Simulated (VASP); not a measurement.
# Sb (I4/mmm) in VASP: further runs

The runs below take Sb through electric field gradients, with PBEsol.

Everything below comes from runs of VASP 6.6.1. Logs are shortened: lines on timing, memory, paths and dates and some standing lists are left out, and cuts for length are marked.

## Step 1: The cell of the first run

Symmetry: I4/mmm, No. 139, tetragonal system. Conventional cell: a = 2.969 Å, b = 2.969 Å, c = 4.893 Å, α = 90.00°, β = 90.00°, γ = 90.00°. Sb (site symmetry 4/mmm) has 12 Sb at 2.97 to 3.22 Å within 3.9 Å.

## Step 2: Electric field gradients, PBEsol (21.57 Å³/atom)

The input, INCAR:

```
PREC     = Accurate       # precision mode
ENCUT    = 520            # plane-wave cutoff, eV
EDIFF    = 1E-8           # SCF threshold, eV
ISMEAR   = -1             # smearing method
SIGMA    = 0.03           # smearing width, eV
LREAL    = F              # projectors in reciprocal space
LASPH    = T              # aspherical terms in the spheres
NELM     = 80             # most SCF steps
ALGO     = Normal         # electronic algorithm
ISIF     = 2              # what is computed and relaxed
LWAVE    = F              # write WAVECAR
LCHARG   = F              # write CHGCAR
GGA      = PS             # functional
LEFG     = T            
ISYM     = 0            
NBANDS   = 8              # bands
```

The input, KPOINTS:

```
Automatic mesh
0
Gamma
  13 13 15
```

The input, POSCAR:

```
Sb
1.0
   -1.4846596688      1.4846596688      2.4464823777
    1.4846596688     -1.4846596688      2.4464823777
    1.4846596688      1.4846596688     -2.4464823777
Sb
1
Direct
    0.0000000000      0.0000000000      0.0000000000
```

Potentials or basis: VASP PAW PBE potentials, release 64 (Sb).

On the command line:

```sh
$ cat potpaw_PBE.64/Sb/POTCAR > POTCAR
$ mpirun -np 1 vasp_std > vasp.out
```

OUTCAR:

```text
PREC = Accurate
   ENCUT = 520
   EDIFF = 1E-8
   ISMEAR = -1
   LREAL = F
   LASPH = T
   NELM = 80
   ISIF = 2
   GGA = PS
   ISYM = 0

 ion  position               nearest neighbor table
   1  0.000  0.000  0.000-

IMPORTANT INFORMATION: All symmetrisations will be switched off!
NOSYMM: (Re-)initialisation of all symmetry stuff for point group C_1.

----------------------------------------------------------------------------------------

                                     Primitive cell

  volume of cell :      21.5703

  direct lattice vectors                    reciprocal lattice vectors
    -1.484659669  1.484659669  2.446482378     0.000000000  0.336777519  0.204375067
     1.484659669 -1.484659669  2.446482378     0.336777519  0.000000000  0.204375067
     1.484659669  1.484659669 -2.446482378     0.336777519  0.336777519  0.000000000

  length of vectors
     3.223926905  3.223926905  3.223926905     0.393939418  0.393939418  0.476275335

  position of ions in fractional coordinates (direct lattice)
     0.000000000  0.000000000  0.000000000

  ion indices of the primitive-cell ions
   primitive index   ion index
                 1           1

----------------------------------------------------------------------------------------

 KPOINTS: Automatic mesh

Automatic generation of k-mesh.
 Grid dimensions read from file:
 generate k-points for:   13   13   15

 Generating k-lattice:

  Cartesian coordinates                     Fractional coordinates (reciprocal lattice)
     0.000000000  0.025905963  0.015721159     0.076923077  0.000000000 -0.000000000
     0.025905963  0.000000000  0.015721159     0.000000000  0.076923077 -0.000000000
     0.022451835  0.022451835  0.000000000     0.000000000  0.000000000  0.066666667

  Length of vectors
     0.030303032  0.030303032  0.031751689

  Shift w.r.t. Gamma in fractional coordinates (k-lattice)
     0.000000000  0.000000000  0.000000000

 -----------------------------------------------------------------------------
|                                                                             |
|           W    W    AA    RRRRR   N    N  II  N    N   GGGG   !!!           |
|           W    W   A  A   R    R  NN   N  II  NN   N  G    G  !!!           |
|           W    W  A    A  R    R  N N  N  II  N N  N  G       !!!           |
|           W WW W  AAAAAA  RRRRR   N  N N  II  N  N N  G  GGG   !            |
|           WW  WW  A    A  R   R   N   NN  II  N   NN  G    G                |
|           W    W  A    A  R    R  N    N  II  N    N   GGGG   !!!           |
|                                                                             |
|     Your reciprocal lattice and k-lattice belong to different lattice       |
|     classes:                                                                |
|                                                                             |
|        The reciprocal lattice is body-centered tetragonal,                  |
|        whereas your k-lattice is base-centered monoclinic.                  |
|                                                                             |
|     Results are often still useful ...                                      |
|                                                                             |
 -----------------------------------------------------------------------------

 WARNING: IBZKPT: internal override: KBLOWUP is changed to .FALSE.
      ... skipping the blow-up phase ...

 Subroutine IBZKPT returns following result:
 ===========================================

 Found   1268 irreducible k-points:

 Following reciprocal coordinates:
            Coordinates               Weight
  0.000000  0.000000  0.000000      1.000000
  0.076923 -0.000000  0.000000      2.000000
  0.153846  0.000000  0.000000      2.000000
  0.230769 -0.000000  0.000000      2.000000
  0.307692  0.000000  0.000000      2.000000
  0.384615  0.000000  0.000000      2.000000
[... 16 lines left out ...]
  0.153846  0.153846  0.000000      2.000000
  0.230769  0.153846  0.000000      2.000000
 [... further k-points ...]
   k-points           NKPTS =   1268   k-points in BZ     NKDIM =   1268   number of bands    NBANDS=      8
   number of dos      NEDOS =    301   number of ions     NIONS =      1
   total plane-waves  NPLWV =  13824
   dimension x,y,z NGX =    24 NGY =   24 NGZ =   24
   dimension x,y,z NGXF=    48 NGYF=   48 NGZF=   48
   ions per type =               1
   NGX,Y,Z   is equivalent  to a cutoff of  12.38, 12.38, 12.38 a.u.
   NGXF,Y,Z  is equivalent  to a cutoff of  24.75, 24.75, 24.75 a.u.
 SYSTEM =  unknown system
   PREC   = accura    normal or accurate (medium, high low for compatibility)
   ISTART =      0    job   : 0-new  1-cont  2-samecut
   ICHARG =      2    charge: 1-file 2-atom 10-const
   ISPIN  =      1    spin polarized calculation?
   LNONCOLLINEAR =      F non collinear calculations
   LSORBIT =      F    spin-orbit coupling
   LASPH  =      T    aspherical Exc in radial PAW
   ENCUT  =  520.0 eV  38.22 Ry    6.18 a.u.   5.99  5.99  5.99*2*pi/ulx,y,z
   NELM   =     80;   NELMIN=  2; NELMDL= -5     # of ELM steps
   EDIFF  = 0.1E-07   stopping-criterion for ELM
   LREAL  =      F    real-space projection
   EDIFFG = 0.1E-06   stopping-criterion for IOM
   NSW    =      0    number of steps for IOM
   IBRION =     -1    ionic relax: 0-MD 1-quasi-New 2-CG
   NFREE  =      0    steps in history (QN), initial steepest desc. (CG)
   ISIF   =      2    stress and relaxation
   ISYM   =      0    0-nonsym 1-usesym 2-fastsym
   POTIM  = 0.5000    time-step for ionic-motion
   TEBEG  =    0.0;   TEEND  =   0.0 temperature during run
   PSTRESS=    0.0 pullay stress
   NELECT =       5.0000    total number of electrons
   NUPDOWN=      -1.0000    fix difference up-down
   EMIN   =  10.00;   EMAX   =-10.00  energy-range for DOS
   EFERMI =   0.00;   METHOD = LEGACY
   ISMEAR =    -1;   SIGMA  =   0.03  broadening in eV -4-tet -1-fermi 0-gaus
   EFERMI_NEDOS =   21; number of points for ismear=-14 and -15
   IALGO  =     38    algorithm
   IMIX   =      4    mixing-type and parameters
     AMIX     =   0.40;   BMIX     =  1.00
     AMIX_MAG =   1.60;   BMIX_MAG =  1.00
  volume/ion in A,a.u.               =      21.57       145.56
  Fermi-wavevector in a.u.,A,eV,Ry     =   1.005648  1.900400 13.759964  1.011329
  Thomas-Fermi vector in A             =   2.138341
   LORBIT       =      0    0 simple, 1 ext, 2 COOP (PROOUT), +10 PAW based schemes
   GGA     = PS    functional components
   LHFCALC =     F    Hartree Fock is set to
   AEXX    =    0.0000 exact exchange contribution
   IVDW    =     0    specifies the selected vdW correction
   LEPSILON=     F    determine dielectric tensor
   LRPA    =     F    only Hartree local field effects (RPA)
 non-spin polarized calculation
  energy-cutoff  :      520.00
  volume of cell :       21.57
 maximum number of plane-waves:       605
   NGX = 11   NGY = 11   NGZ = 11

 number of electron       5.0000000 magnetization

 Free energy of the ion-electron system (eV)
  ---------------------------------------------------
  ext. energy  EPLUGINS =         0.00000000
  ---------------------------------------------------
  free energy    TOTEN  =        -4.05068849 eV

  energy without entropy =       -4.04885015  energy(sigma->0) =       -4.04976932

 E-fermi :  11.6004     XC(G=0): -11.3146

 val. band max:       11.5976174564   @ k =   0.3846  -0.0769   0.2000
 cond. band min:      11.6031488910   @ k =   0.3846   0.3846   0.4667
 fundamental gap:      0.0055314346
 Fermi energy:        11.6004006240

 k-point     1 :       0.0000    0.0000    0.0000
  band No.  band energies     occupation
      1      -3.3449      2.00000
      2      18.4715      0.00000
      3      18.6834      0.00000
      4      18.6865      0.00000
      5      21.9160      0.00000
      6      22.0174      0.00000
      7      22.9188      0.00000
      8      22.9208      0.00000

 k-point     2 :       0.0769   -0.0000    0.0000
  band No.  band energies     occupation
      1      -3.2002      2.00000
      2      17.1475      0.00000
      3      18.0869      0.00000
      4      18.5948      0.00000
      5      21.1896      0.00000
      6      22.2659      0.00000
      7      23.1236      0.00000
      8      23.1997      0.00000

 k-point     3 :       0.1538    0.0000    0.0000
  band No.  band energies     occupation
      1      -2.7662      2.00000
      2      14.4113      0.00000
      3      17.1639      0.00000
      4      18.4000      0.00000
      5      20.5999      0.00000
      6      21.7033      0.00000
      7      23.9342      0.00000
      8      24.1266      0.00000

 k-point     4 :       0.2308   -0.0000    0.0000
  band No.  band energies     occupation
      1      -2.0441      2.00000
      2      11.5707      1.45882
      3      16.1935      0.00000
      4      18.2208      0.00000
      5      19.9804      0.00000
      6      21.4001      0.00000
      7      24.6574      0.00000
      8      25.5075      0.00000

 k-point     5 :       0.3077    0.0000    0.0000
  band No.  band energies     occupation
      1      -1.0406      2.00000
      2       8.8899      2.00000
      3      15.3681      0.00000
      4      18.1186      0.00000
      5      19.4378      0.00000
      6      21.3764      0.00000
      7      24.0012      0.00000
      8      24.6529      0.00000
[... 177 lines left out ...]
 k-point    22 :       0.0769    0.1538    0.0000
  band No.  band energies     occupation
      1      -2.4668      2.00000
      2      13.7367      0.00000
      3      15.9463      0.00000
      4      17.4897      0.00000
      5      20.7786      0.00000
      6      21.6928      0.00000
      7      23.3956      0.00000
      8      25.0871      0.00000

 k-point    23 :       0.1538    0.1538    0.0000
  band No.  band energies     occupation
      1      -1.8796      2.00000
      2      13.0711      0.00000
      3      13.5323      0.00000
      4      16.5512      0.00000
      5      21.4251      0.00000
      6      21.6563      0.00000
      7      23.7024      0.00000
      8      23.8793      0.00000

 k-point    24 :       0.2308    0.1538    0.0000
  band No.  band energies     occupation
      1      -1.0088      2.00000
      2      10.5803      2.00000
      3      13.0780      0.00000
      4      15.6498      0.00000
      5      20.8352      0.00000
      6      21.8323      0.00000
      7      23.4544      0.00000
      8      24.5316      0.00000

 [... further k-points ...]

------------------------ aborting loop because EDIFF is reached ----------------------------------------

  FORCE on cell =-STRESS in cart. coord.  units (eV):
  Direction    XX          YY          ZZ          XY          YZ          ZX
  --------------------------------------------------------------------------------------
  -------------------------------------------------------------------------------------
  Total        3.0255444      3.0255444      2.5443451      0.0317997     -0.0354201     -0.0354201
  in kB      224.7285302    224.7285307    188.9864605      2.3619897     -2.6309007     -2.6309003
  external PRESSURE =     212.8145071 kB  Pullay stress =       0.0000000 kB

 VOLUME and BASIS-vectors are now :
 -----------------------------------------------------------------------------
  energy-cutoff  :      520.00
  volume of cell :       21.57
      direct lattice vectors                 reciprocal lattice vectors
    -1.484659669  1.484659669  2.446482378     0.000000000  0.336777519  0.204375067
     1.484659669 -1.484659669  2.446482378     0.336777519  0.000000000  0.204375067
     1.484659669  1.484659669 -2.446482378     0.336777519  0.336777519  0.000000000

 POSITION                                       TOTAL-FORCE (eV/Angst)
 -----------------------------------------------------------------------------------
      0.00000      0.00000      0.00000        -0.000000      0.000000     -0.000000
 -----------------------------------------------------------------------------------
    total drift:                               -0.000000      0.000000     -0.000000

  FREE ENERGIE OF THE ION-ELECTRON SYSTEM (eV)
  ---------------------------------------------------
  free  energy   TOTEN  =        -4.0506884916 eV

  energy  without entropy=       -4.0488501528  energy(sigma->0) =       -4.04976932

 Electric field gradients (V/A^2)
---------------------------------------------------------------------
 ion       V_xx      V_yy      V_zz      V_xy      V_xz      V_yz
---------------------------------------------------------------------
   1     -19.218   -19.218    38.436     3.659     0.764     0.764
---------------------------------------------------------------------

 Electric field gradients after diagonalization (V/A^2)
 (convention: |V_zz| > |V_xx| > |V_yy|)
----------------------------------------------------------------------
 ion       V_xx      V_yy      V_zz     asymmetry (V_yy - V_xx)/ V_zz
----------------------------------------------------------------------
   1     -22.877   -15.580    38.457       0.190
----------------------------------------------------------------------

           NMR quadrupolar parameters

 Cq : quadrupolar parameter    Cq=e*Q*V_zz/h
 eta: asymmetry parameters     (V_yy - V_xx)/ V_zz
 Q  : nuclear electric quadrupole moment in mb (millibarn)
----------------------------------------------------------------------
 ion       Cq(MHz)       eta       Q (mb)
----------------------------------------------------------------------
   1       0.093       0.190       1.000
----------------------------------------------------------------------
```

It took 54 s on 1 thread of Intel Xeon 6975P-C (Granite Rapids), shared host; peak memory 0.32 GiB.

Results:

```
Free energy                             : -4.0507 eV
Pressure                                : 21.3 GPa
Band gap on the k mesh                  : zero (an odd number of electrons rules out a gap without spin polarisation)
Largest electric field gradient by atom : Sb +38.5 V/Å²
```

Stress tensor (GPa, compression positive):
```
22.47  0.24 -0.26
 0.24 22.47 -0.26
-0.26 -0.26 18.90
```

Electric field gradients, principal values (V/Å²):
| atom | least | middle | greatest (by size) |
| --- | --- | --- | --- |
| 1 Sb | -15.580 | -22.877 | 38.457 |

Caveat: the cell stands under pressure; without QUAD_EFG the Cq values of the log hold for a quadrupole moment of 1 mb, not for the nuclei; the PAW data sets were made with another functional, which shifts forces and pressure a little; spin-orbit coupling is left out, which moves the levels of the heavy elements; an odd number of electrons without spin polarisation forces a metal; a magnetic or distorted state may lie lower.

(Continued in part 2 of 2.)
